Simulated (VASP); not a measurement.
Set up this calculation in VASP 6.6.1, as the native input.

- Task: single point
- Functional: PBEsol
- Potentials or basis: VASP PAW PBE potentials, release 64 (Ti_sv, Co)
- Cutoff: 550 eV
- k mesh: 10 × 10 × 10
- Occupations: gaussian, width 0.1 eV
- Spin: no spin polarisation
- Dipole correction: no
- Second try: not_converged
- Further INCAR settings: ALGO = All; EDIFF = 1e-06; NBANDS = 42

The structure of Ti2Co lies in POSCAR:

```
Ti2Co
1.0
    0.0000000000      3.2000091415      3.2000091415
    3.2000091415      0.0000000000      3.2000091415
    3.2000091415      3.2000091415      0.0000000000
Ti Co
4 2
Direct
    0.1250000000      0.1250000000      0.1250000000
    0.6250000000      0.1250000000      0.1250000000
    0.1250000000      0.1250000000      0.6250000000
    0.1250000000      0.6250000000      0.1250000000
    0.5000000000      0.5000000000      0.5000000000
    0.7500000000      0.7500000000      0.7500000000
```

These files were run (other wordings do the same):

INCAR

```
PREC = Accurate ; ENCUT = 550
EDIFF = 1E-6 ; ISMEAR = 0
SIGMA = 0.1 ; LREAL = F
LASPH = T ; NELM = 300
ALGO = All ; ISIF = 2
LWAVE = F ; LCHARG = T
GGA = PS ; LVHAR = T
NBANDS = 42 ; GGA_COMPAT = F
ISEARCH = 1 ; KPAR = 4
```

KPOINTS

```
Automatic mesh
0
Gamma
  10 10 10
```

Potentials or basis: VASP PAW PBE potentials, release 64 (Ti_sv, Co).

The run is started by

```bash
$ cat potpaw_PBE.64/Ti_sv/POTCAR potpaw_PBE.64/Co/POTCAR > POTCAR
$ mpirun -np 4 vasp_std > vasp.out
```

It gave:

```
Pressure               : 53.8 GPa
Band gap on the k mesh : zero (bands 33 and 34 overlap by 0.93 eV)
```

Caveat: the cell stands under pressure; the PAW data sets were made with another functional, which shifts forces and pressure a little; the run has no spin polarisation.

Wall time 68 s on 4 MPI ranks on Intel(R) Xeon(R) 6975P-C (Granite Rapids), on a shared host, peak memory 0.39 GiB a rank.
